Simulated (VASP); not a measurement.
# CoSi (CsCl type) (Pm-3m) in VASP: further runs

The runs below take CoSi (CsCl type) through single point, with PBE.

All numbers are computed with VASP 6.6.1; they aren't measurements. Logs are shortened: lines on timing, memory, paths and dates and some standing lists are left out, and cuts for length are marked.

**1. The cell of the first run**

It takes space group Pm-3m (No. 221, cubic). The conventional cell has a = 2.726 Å, b = 2.726 Å, c = 2.726 Å, α = 90.00°, β = 90.00°, γ = 90.00°. Co (site symmetry m-3m) has 8 Si at 2.36 Å and 6 Co at 2.73 Å within 3.1 Å. Si (site symmetry m-3m) has 8 Co at 2.36 Å and 6 Si at 2.73 Å within 3.1 Å.

**2. Single point, PBE**

Input file INCAR:

```
ALGO = Normal
EDIFF = 1E-6
ENCUT = 520
GGA = PE
ISIF = 2
ISMEAR = -1
LASPH = True
LCHARG = True
LELF = True
LREAL = False
LVHAR = True
LWAVE = False
NBANDS = 14
NELM = 60
PREC = Accurate
SIGMA = 0.05
```

Input file KPOINTS:

```
k-points
0
Gamma
  14 14 14
```

Input file POSCAR:

```
CoSi
1.0
    2.7260211803      0.0000000000      0.0000000000
    0.0000000000      2.7260211803      0.0000000000
    0.0000000000      0.0000000000      2.7260211803
Co Si
1 1
Direct
    0.0000000000      0.0000000000      0.0000000000
    0.5000000000      0.5000000000      0.5000000000
```

Potentials or basis: VASP PAW PBE potentials, release 64 (Co, Si).

Started as:

```console
$ cat potpaw_PBE.64/Co/POTCAR potpaw_PBE.64/Si/POTCAR > POTCAR
$ mpirun -np 1 vasp_std > vasp.out
```

OUTCAR:

```text
EDIFF = 1E-6
   ENCUT = 520
   GGA = PE
   ISIF = 2
   ISMEAR = -1
   LASPH = True
   LREAL = False
   NELM = 60
   PREC = Accurate

 ion  position               nearest neighbor table
   1  0.000  0.000  0.000-   2 2.36   2 2.36   2 2.36   2 2.36   2 2.36   2 2.36   2 2.36   2 2.36

   2  0.500  0.500  0.500-   1 2.36   1 2.36   1 2.36   1 2.36   1 2.36   1 2.36   1 2.36   1 2.36

  LATTYP: Found a simple cubic cell.
 ALAT       =     2.7260211803

  Lattice vectors:

 A1 = (   2.7260211803,   0.0000000000,   0.0000000000)
 A2 = (   0.0000000000,   2.7260211803,   0.0000000000)
 A3 = (   0.0000000000,   0.0000000000,   2.7260211803)

Analysis of symmetry for initial positions (statically):
=====================================================================
 Subroutine PRICEL returns:
 Original cell was already a primitive cell.

 Routine SETGRP: Setting up the symmetry group for a
 simple cubic supercell.

 Subroutine GETGRP returns: Found 48 space group operations
 (whereof 48 operations were pure point group operations)
 out of a pool of 48 trial point group operations.

The static configuration has the point symmetry O_h .

Analysis of symmetry for dynamics (positions and initial velocities):
=====================================================================
 Subroutine PRICEL returns:
 Original cell was already a primitive cell.

 Routine SETGRP: Setting up the symmetry group for a
 simple cubic supercell.

 Subroutine GETGRP returns: Found 48 space group operations
 (whereof 48 operations were pure point group operations)
 out of a pool of 48 trial point group operations.

The dynamic configuration has the point symmetry O_h .

 Subroutine INISYM returns: Found 48 space group operations
 (whereof 48 operations are pure point group operations),
 and found     1 'primitive' translations

----------------------------------------------------------------------------------------

                                     Primitive cell

  volume of cell :      20.2576

  direct lattice vectors                    reciprocal lattice vectors
     2.726021180  0.000000000  0.000000000     0.366835007  0.000000000  0.000000000
     0.000000000  2.726021180  0.000000000     0.000000000  0.366835007  0.000000000
     0.000000000  0.000000000  2.726021180     0.000000000  0.000000000  0.366835007

  length of vectors
     2.726021180  2.726021180  2.726021180     0.366835007  0.366835007  0.366835007

  position of ions in fractional coordinates (direct lattice)
     0.000000000  0.000000000  0.000000000
     0.500000000  0.500000000  0.500000000

  ion indices of the primitive-cell ions
   primitive index   ion index
                 1           1
                 2           2

----------------------------------------------------------------------------------------

 KPOINTS: k-points

Automatic generation of k-mesh.
 Grid dimensions read from file:
 generate k-points for:   14   14   14

 Generating k-lattice:

  Cartesian coordinates                     Fractional coordinates (reciprocal lattice)
     0.026202501  0.000000000  0.000000000     0.071428571  0.000000000  0.000000000
     0.000000000  0.026202501  0.000000000     0.000000000  0.071428571  0.000000000
     0.000000000  0.000000000  0.026202501     0.000000000  0.000000000  0.071428571

  Length of vectors
     0.026202501  0.026202501  0.026202501

  Shift w.r.t. Gamma in fractional coordinates (k-lattice)
     0.000000000  0.000000000  0.000000000

 Subroutine IBZKPT returns following result:
 ===========================================

 Found    120 irreducible k-points:

 Following reciprocal coordinates:
            Coordinates               Weight
  0.000000  0.000000  0.000000      1.000000
  0.071429  0.000000  0.000000      6.000000
  0.142857  0.000000  0.000000      6.000000
  0.214286  0.000000  0.000000      6.000000
  0.285714  0.000000  0.000000      6.000000
  0.357143  0.000000  0.000000      6.000000
[... 16 lines left out ...]
  0.285714  0.214286  0.000000     24.000000
  0.357143  0.214286  0.000000     24.000000
 [... further k-points ...]
   k-points           NKPTS =    120   k-points in BZ     NKDIM =    120   number of bands    NBANDS=     14
   number of dos      NEDOS =    301   number of ions     NIONS =      2
   total plane-waves  NPLWV =   8000
   dimension x,y,z NGX =    20 NGY =   20 NGZ =   20
   dimension x,y,z NGXF=    40 NGYF=   40 NGZF=   40
   ions per type =               1   1
   NGX,Y,Z   is equivalent  to a cutoff of  12.20, 12.20, 12.20 a.u.
   NGXF,Y,Z  is equivalent  to a cutoff of  24.39, 24.39, 24.39 a.u.
 SYSTEM =  unknown system
   PREC   = accura    normal or accurate (medium, high low for compatibility)
   ISTART =      0    job   : 0-new  1-cont  2-samecut
   ICHARG =      2    charge: 1-file 2-atom 10-const
   ISPIN  =      1    spin polarized calculation?
   LNONCOLLINEAR =      F non collinear calculations
   LSORBIT =      F    spin-orbit coupling
   LASPH  =      T    aspherical Exc in radial PAW
   ENCUT  =  520.0 eV  38.22 Ry    6.18 a.u.   5.07  5.07  5.07*2*pi/ulx,y,z
   NELM   =     60;   NELMIN=  2; NELMDL= -5     # of ELM steps
   EDIFF  = 0.1E-05   stopping-criterion for ELM
   LREAL  =      F    real-space projection
   EDIFFG = 0.1E-04   stopping-criterion for IOM
   NSW    =      0    number of steps for IOM
   IBRION =     -1    ionic relax: 0-MD 1-quasi-New 2-CG
   NFREE  =      0    steps in history (QN), initial steepest desc. (CG)
   ISIF   =      2    stress and relaxation
   ISYM   =      2    0-nonsym 1-usesym 2-fastsym
   POTIM  = 0.5000    time-step for ionic-motion
   TEBEG  =    0.0;   TEEND  =   0.0 temperature during run
   PSTRESS=    0.0 pullay stress
   NELECT =      13.0000    total number of electrons
   NUPDOWN=      -1.0000    fix difference up-down
   EMIN   =  10.00;   EMAX   =-10.00  energy-range for DOS
   EFERMI =   0.00;   METHOD = LEGACY
   ISMEAR =    -1;   SIGMA  =   0.05  broadening in eV -4-tet -1-fermi 0-gaus
   EFERMI_NEDOS =   21; number of points for ismear=-14 and -15
   IALGO  =     38    algorithm
   IMIX   =      4    mixing-type and parameters
     AMIX     =   0.40;   BMIX     =  1.00
     AMIX_MAG =   1.60;   BMIX_MAG =  1.00
  volume/ion in A,a.u.               =      10.13        68.35
  Fermi-wavevector in a.u.,A,eV,Ry     =   1.412082  2.668449 27.129702  1.993977
  Thomas-Fermi vector in A             =   2.533868
   LORBIT       =      0    0 simple, 1 ext, 2 COOP (PROOUT), +10 PAW based schemes
   GGA     = PE    functional components
   LHFCALC =     F    Hartree Fock is set to
   AEXX    =    0.0000 exact exchange contribution
   IVDW    =     0    specifies the selected vdW correction
   LEPSILON=     F    determine dielectric tensor
   LRPA    =     F    only Hartree local field effects (RPA)
 non-spin polarized calculation
  energy-cutoff  :      520.00
  volume of cell :       20.26
 maximum number of plane-waves:       557
   NGX = 11   NGY = 11   NGZ = 11

 number of electron      13.0000008 magnetization

 Free energy of the ion-electron system (eV)
  ---------------------------------------------------
  ext. energy  EPLUGINS =         0.00000000
  ---------------------------------------------------
  free energy    TOTEN  =       -13.22141404 eV

  energy without entropy =      -13.20503972  energy(sigma->0) =      -13.21322688

 E-fermi :  13.7525     XC(G=0): -13.2495

 val. band max:       13.7477140484   @ k =   0.4286   0.2143   0.2143
 cond. band min:      13.7654349719   @ k =   0.2857   0.0714   0.0000
 fundamental gap:      0.0177209235
 Fermi energy:        13.7524906963

 k-point     1 :       0.0000    0.0000    0.0000
  band No.  band energies     occupation
      1      -0.9763      2.00000
      2       9.6992      2.00000
      3       9.6992      2.00000
      4      12.4272      2.00000
      5      12.4272      2.00000
      6      12.4272      2.00000
      7      16.9951      0.00000
      8      16.9951      0.00000
      9      16.9951      0.00000
     10      21.5614      0.00000
     11      21.5614      0.00000
     12      27.0246      0.00000
     13      34.1064      0.00000
     14      34.1064      0.00000

 k-point     2 :       0.0714    0.0000    0.0000
  band No.  band energies     occupation
      1      -0.8734      2.00000
      2       9.6389      2.00000
      3       9.7377      2.00000
      4      12.3278      2.00000
      5      12.3278      2.00000
      6      12.4355      2.00000
      7      16.3444      0.00000
      8      17.1806      0.00000
      9      17.1806      0.00000
     10      21.5150      0.00000
     11      22.1971      0.00000
     12      27.3544      0.00000
     13      33.1290      0.00000
     14      33.1290      0.00000

 k-point     3 :       0.1429    0.0000    0.0000
  band No.  band energies     occupation
      1      -0.5667      2.00000
      2       9.3962      2.00000
      3       9.8478      2.00000
      4      12.0770      2.00000
      5      12.0770      2.00000
      6      12.4590      2.00000
      7      15.1539      0.00000
      8      17.6918      0.00000
      9      17.6918      0.00000
     10      21.3794      0.00000
     11      23.3157      0.00000
     12      28.4147      0.00000
     13      31.3429      0.00000
     14      31.3429      0.00000
[... 324 lines left out ...]
 k-point    23 :       0.2857    0.2143    0.0000
  band No.  band energies     occupation
      1       1.4697      2.00000
      2       8.3605      2.00000
      3       9.5168      2.00000
      4      11.0868      2.00000
      5      11.5837      2.00000
      6      12.0497      2.00000
      7      14.0049      0.01276
      8      16.0492      0.00000
      9      20.3766      0.00000
     10      21.8277      0.00000
     11      24.4646      0.00000
     12      28.0812      0.00000
     13      28.7897      0.00000
     14      30.6526      0.00000

 k-point    24 :       0.3571    0.2143    0.0000
  band No.  band energies     occupation
      1       2.2741      2.00000
      2       7.2421      2.00000
      3       9.8039      2.00000
      4      10.9680      2.00000
      5      11.3906      2.00000
      6      12.0875      2.00000
      7      13.6763      1.64225
      8      16.6352      0.00000
      9      20.9177      0.00000
     10      21.2140      0.00000
     11      24.0672      0.00000
     12      26.7287      0.00000
     13      29.5628      0.00000
     14      30.9173      0.00000

 [... further k-points ...]

------------------------ aborting loop because EDIFF is reached ----------------------------------------

  FORCE on cell =-STRESS in cart. coord.  units (eV):
  Direction    XX          YY          ZZ          XY          YZ          ZX
  --------------------------------------------------------------------------------------
  -------------------------------------------------------------------------------------
  Total        1.7568356      1.7568356      1.7568356      0.0000000     -0.0000000      0.0000000
  in kB      138.9485524    138.9485524    138.9485524      0.0000000     -0.0000000      0.0000000
  external PRESSURE =     138.9485524 kB  Pullay stress =       0.0000000 kB

 VOLUME and BASIS-vectors are now :
 -----------------------------------------------------------------------------
  energy-cutoff  :      520.00
  volume of cell :       20.26
      direct lattice vectors                 reciprocal lattice vectors
     2.726021180  0.000000000  0.000000000     0.366835007  0.000000000  0.000000000
     0.000000000  2.726021180  0.000000000     0.000000000  0.366835007  0.000000000
     0.000000000  0.000000000  2.726021180     0.000000000  0.000000000  0.366835007

 POSITION                                       TOTAL-FORCE (eV/Angst)
 -----------------------------------------------------------------------------------
      0.00000      0.00000      0.00000         0.000000      0.000000      0.000000
      1.36301      1.36301      1.36301         0.000000      0.000000      0.000000
 -----------------------------------------------------------------------------------
    total drift:                                0.000000      0.000000      0.000000

  FREE ENERGIE OF THE ION-ELECTRON SYSTEM (eV)
  ---------------------------------------------------
  free  energy   TOTEN  =       -13.2214140355 eV

  energy  without entropy=      -13.2050397219  energy(sigma->0) =      -13.21322688
```

It took 19 s on 1 thread of Intel Xeon 8259CL, shared host; peak memory 0.15 GiB.

Results:

```
Free energy            : -13.2214 eV
Pressure               : 13.9 GPa
Band gap on the k mesh : zero (an odd number of electrons rules out a gap without spin polarisation)
```

Caveat: the cell stands under pressure; the run has no spin polarisation.

**3. Single point, PBE**

Input file INCAR:

```
SYSTEM = CoSi
PREC = Accurate ; ENCUT = 520
EDIFF = 1E-6 ; ISMEAR = -1
SIGMA = 0.05 ; LREAL = .False.
LASPH = .True. ; NELM = 80
ALGO = Normal ; ISIF = 2
LWAVE = .False. ; LCHARG = .False.
GGA = PE ; NBANDS = 14
```

Input file KPOINTS:

```
Automatic mesh
0
Gamma
  14 14 14
  0 0 0
```

POSCAR is that of step 2.

Potentials or basis: VASP PAW PBE potentials, release 64 (Co, Si).

Started as:

```console
$ cat potpaw_PBE.64/Co/POTCAR potpaw_PBE.64/Si/POTCAR > POTCAR
$ mpirun -np 1 vasp_std > vasp.out
```

It took 19 s on 1 thread of Intel Xeon 8259CL, shared host; peak memory 0.15 GiB.

It converged, with:

| Property | Result |
| --- | --- |
| Free energy | -13.2214 eV |
| Pressure | 13.9 GPa |
| Band gap on the k mesh | zero (an odd number of electrons rules out a gap without spin polarisation) |

Levels at points of the mesh, in eV from the Fermi level:
```csv
k point,band 3,band 4,band 5,band 6,band 7,band 8,band 9,band 10,band 11,band 12
"(0.00, 0.00, 0.00)",-4.05,-1.33,-1.33,-1.33,3.24,3.24,3.24,7.81,7.81,13.27
"(0.50, 0.00, 0.00)",-3.17,-2.72,-2.72,-1.15,-0.16,6.65,8.72,8.72,9.75,9.75
"(0.50, 0.50, 0.00)",-5.46,-4.17,-2.23,-2.23,-0.48,1.92,2.19,8.65,14.01,15.10
"(0.50, 0.50, 0.50)",-6.20,-1.25,-0.43,-0.43,1.30,1.30,1.30,3.94,3.94,3.94
```

Caveat: the cell stands under pressure; the run has no spin polarisation.
